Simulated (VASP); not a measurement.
A run of VASP 6.6.1 is set up as follows.

Contents of POSCAR:

```
SnC3
1.0
    1.5669476886      0.9046776699      5.1713516458
   -1.5669476886      0.9046776699      5.1713516458
    0.0000000000     -1.8093553395      5.1713516458
C Sn
3 1
Direct
    1.0142625448      0.0142625448      0.0142625448
    0.4775486053      0.4775486053      0.4775486053
    0.3833323751      0.3833323751      0.3833323751
    0.8748564749      0.8748564749      0.8748564749
```

The input INCAR.step1:

```
PREC = Accurate
ENCUT = 520
ISMEAR = -1
SIGMA = 0.02
LREAL = F
LASPH = T
NELM = 60
NBANDS = 21
GGA = PE
ALGO = Normal
EDIFF = 1E-4
LWAVE = T
LCHARG = F
```

Contents of INCAR.step2:

```
PREC = Accurate
ENCUT = 520
EDIFF = 1E-6
ISMEAR = -1
SIGMA = 0.02
LREAL = F
LASPH = T
NELM = 60
ALGO = Normal
ISIF = 2
LWAVE = F
LCHARG = T
METAGGA = R2SCAN
LMIXTAU = T
LELF = T
LVHAR = T
NBANDS = 21
ISTART = 1
```

Contents of KPOINTS:

```
Automatic mesh
0
Gamma
  10 10 10
```

Potentials or basis: VASP PAW PBE potentials, release 64 (C, Sn_d).

The run is started by

```console
$ cat potpaw_PBE.64/C/POTCAR potpaw_PBE.64/Sn_d/POTCAR > POTCAR
$ cp INCAR.step1 INCAR
$ mpirun -np 1 vasp_std > vasp.out
$ cp INCAR.step2 INCAR
$ mpirun -np 1 vasp_std > vasp.out
```

(1) Estimate the band gap on the k mesh.

(2) Estimate the pressure.

Results:

(1) zero (bands 13 and 14 overlap by 0.03 eV).

(2) 0.4 GPa.

Caveat: semilocal functionals underestimate gaps, and a narrow one can read as zero; the PAW data sets were made with another functional, which shifts forces and pressure a little; spin-orbit coupling is left out, which moves the levels of the heavy elements.

Run time: the r2SCAN single point behind this (4 atoms in its input) needed 35 min (wall time) on one MPI rank of AMD EPYC 7R43 (Zen 3). The host was shared with other jobs.
